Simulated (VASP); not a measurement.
Here is a VASP 6.6.1 calculation.

INCAR

```
SYSTEM = Al4FeCo3
ALGO = Normal
EDIFF = 1E-7
EDIFFG = -0.01
ENCUT = 600
GGA = PE
GGA_COMPAT = .FALSE.
IBRION = 2
ISIF = 3
ISMEAR = 0
LASPH = .TRUE.
LCHARG = .FALSE.
LREAL = .FALSE.
LWAVE = .FALSE.
NELM = 120
NELMIN = 4
NSW = 100
PREC = Accurate
SIGMA = 0.1
```

File KPOINTS:

```
k-points
0
G
  8 8 14
  0 0 0
```

POSCAR

```
Al4FeCo3
1.0
    5.7136676943      0.0000000000      0.0000000000
    0.0000000000      5.7136676943      0.0000000000
    0.0000000000      0.0000000000      2.8518884246
Al Fe Co
4 1 3
Direct
    0.7526189475      0.7526189475      0.0000000000
    0.7526189475      0.2473810525      0.0000000000
    0.2473810525      0.7526189475      0.0000000000
    0.2473810525      0.2473810525      0.0000000000
    0.0000000000      0.0000000000      0.5000000000
    0.0000000000      0.5000000000      0.5000000000
    0.5000000000      0.0000000000      0.5000000000
    0.5000000000      0.5000000000      0.5000000000
```

Potentials or basis: VASP PAW PBE potentials, release 64 (Al, Fe, Co).

Run with:

```sh
$ cat potpaw_PBE.64/Al/POTCAR potpaw_PBE.64/Fe/POTCAR potpaw_PBE.64/Co/POTCAR > POTCAR
$ mpirun -np 1 vasp_std > vasp.out
```

(1) Predict the relaxed cell.

(2) Predict the band gap on the k mesh.

Answers

(1) a = 5.707 Å, b = 5.707 Å, c = 2.856 Å, α = 90.00°, β = 90.00°, γ = 90.00°.

(2) zero (an odd number of electrons rules out a gap without spin polarisation).

Caveat: the run has no spin polarisation.

Run time: the PBE cell relaxation behind this (8 atoms in its input) took 10 min of wall time on one MPI rank of AMD EPYC 9R45 (Zen 5). The host was shared, so the time is rough.
